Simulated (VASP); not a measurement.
# AlCo3 in VASP: further runs

Runs on AlCo3. Level: PBEsol. Tasks: single point.

Program: VASP 6.6.1. These are calculated values, not measurements. Logs are shortened: lines on timing, memory, paths and dates and some standing lists are left out, and cuts for length are marked.

## 1. The cell of the first run

Symmetry: Pm-3m, No. 221, cubic system. The conventional cell has a = 3.502 Å, b = 3.502 Å, c = 3.502 Å, α = 90.00°, β = 90.00°, γ = 90.00°. Co (site symmetry 4/mmm) has 8 Co at 2.48 Å and 4 Al at 2.48 Å within 3.3 Å. Within 3.3 Å of Al (site symmetry m-3m) lie 12 Co at 2.48 Å.

## 2. Single point, PBEsol, collinear spin, ferromagnetic start

File INCAR:

```
SYSTEM = AlCo3
  PREC = Accurate
  ENCUT = 600
  EDIFF = 1E-6
  ISMEAR = -1
  SIGMA = 0.05
  LREAL = .FALSE.
  LASPH = .TRUE.
  NELM = 200
  ALGO = Normal
  ISIF = 2
  LWAVE = .FALSE.
  LCHARG = .FALSE.
  ISPIN = 2
  MAGMOM = 2 2 2 0
  LORBIT = 11
  LMAXMIX = 4
  GGA = PS
  NBANDS = 39
  GGA_COMPAT = .FALSE.
```

File KPOINTS:

```
Automatic mesh
0
G
  8 8 8
  0 0 0
```

File POSCAR:

```
AlCo3
1.0
    3.5019694002      0.0000000000      0.0000000000
    0.0000000000      3.5019694002      0.0000000000
    0.0000000000      0.0000000000      3.5019694002
Co Al
3 1
Direct
    0.0000000000      0.5000000000      0.5000000000
    0.5000000000      0.0000000000      0.5000000000
    0.5000000000      0.5000000000      0.0000000000
    0.0000000000      0.0000000000      0.0000000000
```

Potentials or basis: VASP PAW PBE potentials, release 64 (Co_sv, Al).

Run with:

```
$ cat potpaw_PBE.64/Co_sv/POTCAR potpaw_PBE.64/Al/POTCAR > POTCAR
$ mpirun -np 1 vasp_std > vasp.out
```

OUTCAR:

```text
SYSTEM = AlCo3
   PREC = Accurate
   ENCUT = 600
   EDIFF = 1E-6
   ISMEAR = -1
   LREAL = .FALSE.
   LASPH = .TRUE.
   NELM = 200
   ISIF = 2
   ISPIN = 2
   LORBIT = 11
   GGA = PS

 ion  position               nearest neighbor table
   1  0.000  0.500  0.500-   2 2.48   3 2.48   4 2.48   3 2.48   4 2.48   2 2.48   4 2.48   4 2.48
                             2 2.48   3 2.48   3 2.48   2 2.48
   2  0.500  0.000  0.500-   1 2.48   3 2.48   4 2.48   3 2.48   4 2.48   1 2.48   3 2.48   3 2.48
                             1 2.48   4 2.48   4 2.48   1 2.48
   3  0.500  0.500  0.000-   1 2.48   2 2.48   4 2.48   1 2.48   2 2.48   2 2.48   4 2.48   2 2.48
                             1 2.48   4 2.48   1 2.48   4 2.48
   4  0.000  0.000  0.000-   1 2.48   2 2.48   3 2.48   1 2.48   2 2.48   1 2.48   3 2.48   1 2.48
                             2 2.48   3 2.48   2 2.48   3 2.48

  LATTYP: Found a simple cubic cell.
 ALAT       =     3.5019694002

  Lattice vectors:

 A1 = (   3.5019694002,   0.0000000000,   0.0000000000)
 A2 = (   0.0000000000,   3.5019694002,   0.0000000000)
 A3 = (   0.0000000000,   0.0000000000,   3.5019694002)

Analysis of symmetry for initial positions (statically):
=====================================================================
 Subroutine PRICEL returns:
 Original cell was already a primitive cell.

 Routine SETGRP: Setting up the symmetry group for a
 simple cubic supercell.

 Subroutine GETGRP returns: Found 48 space group operations
 (whereof 48 operations were pure point group operations)
 out of a pool of 48 trial point group operations.

The static configuration has the point symmetry O_h .

Analysis of symmetry for dynamics (positions and initial velocities):
=====================================================================
 Subroutine PRICEL returns:
 Original cell was already a primitive cell.

 Routine SETGRP: Setting up the symmetry group for a
 simple cubic supercell.

 Subroutine GETGRP returns: Found 48 space group operations
 (whereof 48 operations were pure point group operations)
 out of a pool of 48 trial point group operations.

The dynamic configuration has the point symmetry O_h .

Analysis of structural, dynamic, and magnetic symmetry:
=====================================================================
 Subroutine PRICEL returns:
 Original cell was already a primitive cell.

 Routine SETGRP: Setting up the symmetry group for a
 simple cubic supercell.

 Subroutine GETGRP returns: Found 48 space group operations
 (whereof 48 operations were pure point group operations)
 out of a pool of 48 trial point group operations.

The overall configuration has the point symmetry O_h .

 Subroutine INISYM returns: Found 48 space group operations
 (whereof 48 operations are pure point group operations),
 and found     1 'primitive' translations

----------------------------------------------------------------------------------------

                                     Primitive cell

  volume of cell :      42.9474

  direct lattice vectors                    reciprocal lattice vectors
     3.501969400  0.000000000  0.000000000     0.285553609  0.000000000  0.000000000
     0.000000000  3.501969400  0.000000000     0.000000000  0.285553609  0.000000000
     0.000000000  0.000000000  3.501969400     0.000000000  0.000000000  0.285553609

  length of vectors
     3.501969400  3.501969400  3.501969400     0.285553609  0.285553609  0.285553609

  position of ions in fractional coordinates (direct lattice)
     0.000000000  0.500000000  0.500000000
     0.500000000  0.000000000  0.500000000
     0.500000000  0.500000000  0.000000000
     0.000000000  0.000000000  0.000000000

  ion indices of the primitive-cell ions
   primitive index   ion index
                 1           1
                 2           2
                 3           3
                 4           4

----------------------------------------------------------------------------------------

 KPOINTS: Automatic mesh

Automatic generation of k-mesh.
 Grid dimensions read from file:
 generate k-points for:    8    8    8

 Generating k-lattice:

  Cartesian coordinates                     Fractional coordinates (reciprocal lattice)
     0.035694201  0.000000000  0.000000000     0.125000000  0.000000000  0.000000000
     0.000000000  0.035694201  0.000000000     0.000000000  0.125000000  0.000000000
     0.000000000  0.000000000  0.035694201     0.000000000  0.000000000  0.125000000

  Length of vectors
     0.035694201  0.035694201  0.035694201

  Shift w.r.t. Gamma in fractional coordinates (k-lattice)
     0.000000000  0.000000000  0.000000000

 Subroutine IBZKPT returns following result:
 ===========================================

 Found     35 irreducible k-points:

 Following reciprocal coordinates:
            Coordinates               Weight
  0.000000  0.000000  0.000000      1.000000
  0.125000  0.000000  0.000000      6.000000
  0.250000  0.000000  0.000000      6.000000
  0.375000  0.000000  0.000000      6.000000
  0.500000  0.000000  0.000000      3.000000
  0.125000  0.125000  0.000000     12.000000
[... 16 lines left out ...]
  0.375000  0.375000  0.125000     24.000000
  0.500000  0.375000  0.125000     24.000000
 [... further k-points ...]
   k-points           NKPTS =     35   k-points in BZ     NKDIM =     35   number of bands    NBANDS=     39
   number of dos      NEDOS =    301   number of ions     NIONS =      4
   total plane-waves  NPLWV =  21952
   dimension x,y,z NGX =    28 NGY =   28 NGZ =   28
   dimension x,y,z NGXF=    56 NGYF=   56 NGZF=   56
   ions per type =               3   1
   NGX,Y,Z   is equivalent  to a cutoff of  13.29, 13.29, 13.29 a.u.
   NGXF,Y,Z  is equivalent  to a cutoff of  26.58, 26.58, 26.58 a.u.
 SYSTEM =  AlCo3
   PREC   = accura    normal or accurate (medium, high low for compatibility)
   ISTART =      0    job   : 0-new  1-cont  2-samecut
   ICHARG =      2    charge: 1-file 2-atom 10-const
   ISPIN  =      2    spin polarized calculation?
   LNONCOLLINEAR =      F non collinear calculations
   LSORBIT =      F    spin-orbit coupling
   LASPH  =      T    aspherical Exc in radial PAW
   ENCUT  =  600.0 eV  44.10 Ry    6.64 a.u.   6.99  6.99  6.99*2*pi/ulx,y,z
   NELM   =    200;   NELMIN=  2; NELMDL= -5     # of ELM steps
   EDIFF  = 0.1E-05   stopping-criterion for ELM
   LREAL  =      F    real-space projection
   EDIFFG = 0.1E-04   stopping-criterion for IOM
   NSW    =      0    number of steps for IOM
   IBRION =     -1    ionic relax: 0-MD 1-quasi-New 2-CG
   NFREE  =      0    steps in history (QN), initial steepest desc. (CG)
   ISIF   =      2    stress and relaxation
   ISYM   =      2    0-nonsym 1-usesym 2-fastsym
   POTIM  = 0.5000    time-step for ionic-motion
   TEBEG  =    0.0;   TEEND  =   0.0 temperature during run
   PSTRESS=    0.0 pullay stress
   NELECT =      54.0000    total number of electrons
   NUPDOWN=      -1.0000    fix difference up-down
   EMIN   =  10.00;   EMAX   =-10.00  energy-range for DOS
   EFERMI =   0.00;   METHOD = LEGACY
   ISMEAR =    -1;   SIGMA  =   0.05  broadening in eV -4-tet -1-fermi 0-gaus
   EFERMI_NEDOS =   21; number of points for ismear=-14 and -15
   IALGO  =     38    algorithm
   IMIX   =      4    mixing-type and parameters
     AMIX     =   0.40;   BMIX     =  1.00
     AMIX_MAG =   1.60;   BMIX_MAG =  1.00
  volume/ion in A,a.u.               =      10.74        72.46
  Fermi-wavevector in a.u.,A,eV,Ry     =   1.766961  3.339073 42.479466  3.122153
  Thomas-Fermi vector in A             =   2.834441
   LORBIT       =     11    0 simple, 1 ext, 2 COOP (PROOUT), +10 PAW based schemes
   GGA     = PS    functional components
   LHFCALC =     F    Hartree Fock is set to
   AEXX    =    0.0000 exact exchange contribution
   IVDW    =     0    specifies the selected vdW correction
   LEPSILON=     F    determine dielectric tensor
   LRPA    =     F    only Hartree local field effects (RPA)
 spin polarized calculation
  energy-cutoff  :      600.00
  volume of cell :       42.95
 maximum number of plane-waves:      1472
 NGX is ok and might be reduce to    28
   NGX = 13   NGY = 13   NGZ = 13

 number of electron      53.9999980 magnetization       3.7233383

 Free energy of the ion-electron system (eV)
  ---------------------------------------------------
  ext. energy  EPLUGINS =         0.00000000
  ---------------------------------------------------
  free energy    TOTEN  =       -28.24603094 eV

  energy without entropy =      -28.19349777  energy(sigma->0) =      -28.21976435

 E-fermi :  12.0501     XC(G=0): -13.5887

 val. band max:       12.0453306151   @ k =   0.5000   0.5000   0.3750
 cond. band min:      12.0511261527   @ k =   0.3750   0.3750   0.0000
 fundamental gap:      0.0057955375
 Fermi energy:        12.0501231253

 spin component 1

 k-point     1 :       0.0000    0.0000    0.0000
  band No.  band energies     occupation
      1     -83.3063      1.00000
      2     -83.2474      1.00000
      3     -83.2474      1.00000
      4     -46.8442      1.00000
      5     -46.8442      1.00000
      6     -46.8442      1.00000
[... 31 lines left out ...]
     38      26.5205      0.00000
     39      26.5205      0.00000

 k-point     2 :       0.1250    0.0000    0.0000
  band No.  band energies     occupation
      1     -83.3043      1.00000
      2     -83.2495      1.00000
      3     -83.2475      1.00000
      4     -46.8410      1.00000
      5     -46.8410      1.00000
      6     -46.8384      1.00000
[... 913 lines left out ...]
     38      26.0240      0.00000
     39      26.3233      0.00000

 k-point    24 :       0.5000    0.3750    0.1250
  band No.  band energies     occupation
      1     -83.2739      1.00000
      2     -83.2670      1.00000
      3     -83.2600      1.00000
      4     -46.8998      1.00000
      5     -46.7644      1.00000
      6     -46.7137      1.00000
[... 31 lines left out ...]
     38      26.3762      0.00000
     39      27.1777      0.00000

 [... further k-points ...]

 spin component 2

 k-point     1 :       0.0000    0.0000    0.0000
  band No.  band energies     occupation
      1     -81.7968      1.00000
      2     -81.7350      1.00000
      3     -81.7350      1.00000
      4     -45.3303      1.00000
      5     -45.3303      1.00000
      6     -45.3303      1.00000
[... 31 lines left out ...]
     38      26.7461      0.00000
     39      26.7461      0.00000

 k-point     2 :       0.1250    0.0000    0.0000
  band No.  band energies     occupation
      1     -81.7947      1.00000
      2     -81.7371      1.00000
      3     -81.7351      1.00000
      4     -45.3255      1.00000
      5     -45.3255      1.00000
      6     -45.3225      1.00000
[... 913 lines left out ...]
     38      26.2246      0.00000
     39      26.4482      0.00000

 k-point    24 :       0.5000    0.3750    0.1250
  band No.  band energies     occupation
      1     -81.7628      1.00000
      2     -81.7555      1.00000
      3     -81.7482      1.00000
      4     -45.3137      1.00000
      5     -45.3136      1.00000
      6     -45.2546      1.00000
[... 31 lines left out ...]
     38      26.6020      0.00000
     39      27.2290      0.00000

 [... further k-points ...]

------------------------ aborting loop because EDIFF is reached ----------------------------------------

  FORCE on cell =-STRESS in cart. coord.  units (eV):
  Direction    XX          YY          ZZ          XY          YZ          ZX
  --------------------------------------------------------------------------------------
  -------------------------------------------------------------------------------------
  Total        0.6099828      0.6099828      0.6099828     -0.0000000     -0.0000000      0.0000000
  in kB       22.7557470     22.7557470     22.7557470     -0.0000000     -0.0000000      0.0000000
  external PRESSURE =      22.7557470 kB  Pullay stress =       0.0000000 kB

 VOLUME and BASIS-vectors are now :
 -----------------------------------------------------------------------------
  energy-cutoff  :      600.00
  volume of cell :       42.95
      direct lattice vectors                 reciprocal lattice vectors
     3.501969400  0.000000000  0.000000000     0.285553609  0.000000000  0.000000000
     0.000000000  3.501969400  0.000000000     0.000000000  0.285553609  0.000000000
     0.000000000  0.000000000  3.501969400     0.000000000  0.000000000  0.285553609

 POSITION                                       TOTAL-FORCE (eV/Angst)
 -----------------------------------------------------------------------------------
      0.00000      1.75098      1.75098         0.000000      0.000000      0.000000
      1.75098      0.00000      1.75098         0.000000      0.000000      0.000000
      1.75098      1.75098      0.00000         0.000000      0.000000      0.000000
      0.00000      0.00000      0.00000         0.000000      0.000000      0.000000
 -----------------------------------------------------------------------------------
    total drift:                                0.000000      0.000000      0.000000

  FREE ENERGIE OF THE ION-ELECTRON SYSTEM (eV)
  ---------------------------------------------------
  free  energy   TOTEN  =       -28.2460309369 eV

  energy  without entropy=      -28.1934977689  energy(sigma->0) =      -28.21976435

 total charge

# of ion       s       p       d       tot
------------------------------------------
    1        2.251   6.129   6.750  15.129
    2        2.251   6.129   6.750  15.129
    3        2.251   6.129   6.750  15.129
    4        0.415   0.443   0.000   0.858
--------------------------------------------------
tot          7.167  18.829  20.249  46.245

 magnetization (x)

# of ion       s       p       d       tot
------------------------------------------
    1        0.001   0.003   1.261   1.265
    2        0.001   0.003   1.261   1.265
    3        0.001   0.003   1.261   1.265
    4       -0.002  -0.036   0.000  -0.038
--------------------------------------------------
tot          0.002  -0.027   3.783   3.758
```

Run time: 79 s. Hardware: 1 thread of Intel Xeon Platinum 8488C (Sapphire Rapids), shared host; peak memory 0.23 GiB.

Results:

* Free energy: -28.2460 eV
* Pressure: 2.3 GPa
* Net moment: 3.72 μB per cell
* Site moments: Co +1.26; Al -0.04 μB
* Valence electrons inside the program's atomic spheres: Co 15.13; Al 0.86

Caveat: the PAW data sets were made with another functional, which shifts forces and pressure a little.

## 3. Single point, PBEsol, collinear spin, ferromagnetic start (atoms moved at random)

File INCAR:

```
PREC     = Accurate       # precision mode
ENCUT    = 520            # plane-wave cutoff, eV
EDIFF    = 1E-7           # SCF threshold, eV
ISMEAR   = -1             # smearing method
SIGMA    = 0.05           # smearing width, eV
LREAL    = False          # projectors in reciprocal space
LASPH    = True           # aspherical terms in the spheres
NELM     = 150            # most SCF steps
ALGO     = Normal         # electronic algorithm
ISIF     = 2              # what is computed and relaxed
LWAVE    = False          # write WAVECAR
LCHARG   = False          # write CHGCAR
ISPIN    = 2              # spin polarisation
MAGMOM   = 2 2 2 0        # initial moments
LORBIT   = 11             # projections on sites
LMAXMIX  = 4              # l up to which the mixer works
GGA      = PS             # functional
NBANDS   = 27             # bands
```

File KPOINTS:

```
regular mesh
0
Gamma
  8 8 8
```

File POSCAR:

```
AlCo3
1.0
    3.5749480000      0.0000000000      0.0000000000
    0.0000000000      3.5749480000      0.0000000000
    0.0000000000      0.0000000000      3.5749480000
Co Al
3 1
Direct
   -0.0164810000      0.5016810000      0.5062920000
    0.5104100000     -0.0045700000      0.5027040000
    0.4971440000      0.4975420000      0.0014890000
   -0.0019640000     -0.0008990000      0.0156540000
```

Potentials or basis: VASP PAW PBE potentials, release 64 (Co, Al).

Run with:

```
$ cat potpaw_PBE.64/Co/POTCAR potpaw_PBE.64/Al/POTCAR > POTCAR
$ mpirun -np 1 vasp_std > vasp.out
```

It took 20 min on 1 thread of Oxide Virtual Turin-like, shared host; peak memory 0.49 GiB.

Results (log left out):

| Property | Result |
| --- | --- |
| Free energy | -27.9809 eV |
| Pressure | -7.2 GPa |
| Largest force | 0.455 eV/Å |
| Net moment | 3.83 μB per cell |
| Site moments | Co +1.32, +1.31 (each value once); Al -0.04 μB |
| Valence electrons inside the program's atomic spheres | Co 8.30; Al 0.82 |

Forces in eV/Å, atoms in the order of the input:
```
Co   0.279 -0.092  0.118
Co  -0.403  0.060  0.202
Co  -0.096  0.007  0.018
Al   0.220  0.025 -0.338
```

Stress tensor (GPa, compression positive):
```
-7.33 -0.07 -0.23
-0.07 -7.16 -0.05
-0.23 -0.05 -7.20
```

Levels at points of the mesh, in eV from the Fermi level:
Spin up:
| k point | band 14 | band 15 | band 16 | band 17 | band 18 | band 19 | band 20 | band 21 |
| --- | --- | --- | --- | --- | --- | --- | --- | --- |
| (0.00, 0.00, 0.00) | -0.20 | -0.19 | -0.19 | 0.81 | 0.81 | 0.85 | 6.66 | 6.68 |
| (0.50, 0.00, 0.00) | -1.43 | -1.35 | -0.94 | -0.19 | 5.37 | 5.39 | 5.68 | 5.69 |
| (0.00, 0.50, 0.00) | -1.40 | -1.35 | -0.94 | -0.19 | 5.45 | 5.49 | 5.57 | 5.59 |
| (0.00, 0.00, 0.50) | -1.43 | -1.37 | -0.94 | -0.20 | 5.48 | 5.49 | 5.58 | 5.61 |
| (0.50, 0.50, 0.00) | -1.55 | -1.18 | -1.17 | -0.72 | 0.76 | 0.77 | 8.03 | 8.17 |
| (0.00, 0.50, 0.50) | -1.56 | -1.18 | -1.14 | -0.72 | 0.77 | 0.77 | 8.00 | 8.15 |
| (0.50, 0.00, 0.50) | -1.52 | -1.18 | -1.17 | -0.73 | 0.77 | 0.77 | 8.04 | 8.16 |
| (0.50, 0.50, 0.50) | -1.29 | -1.27 | -0.43 | -0.40 | -0.39 | -0.29 | 3.38 | 4.18 |
Spin down:
| k point | band 11 | band 12 | band 13 | band 14 | band 15 | band 16 |
| --- | --- | --- | --- | --- | --- | --- |
| (0.00, 0.00, 0.00) | 0.45 | 0.56 | 0.82 | 0.82 | 0.90 | 1.09 |
| (0.50, 0.00, 0.00) | -0.86 | -0.24 | -0.22 | -0.16 | 0.05 | 0.66 |
| (0.00, 0.50, 0.00) | -0.79 | -0.36 | -0.19 | -0.08 | 0.04 | 0.66 |
| (0.00, 0.00, 0.50) | -0.81 | -0.31 | -0.21 | -0.14 | 0.03 | 0.65 |
| (0.50, 0.50, 0.00) | -0.43 | -0.38 | -0.33 | -0.27 | 0.09 | 0.10 |
| (0.00, 0.50, 0.50) | -0.45 | -0.39 | -0.30 | -0.28 | 0.06 | 0.16 |
| (0.50, 0.00, 0.50) | -0.49 | -0.38 | -0.31 | -0.20 | 0.08 | 0.12 |
| (0.50, 0.50, 0.50) | -0.35 | -0.33 | -0.33 | -0.20 | -0.06 | -0.04 |

Caveat: the cell differs from its parent crystal (atoms moved at random); the cell stands under tension; the PAW data sets were made with another functional, which shifts forces and pressure a little.
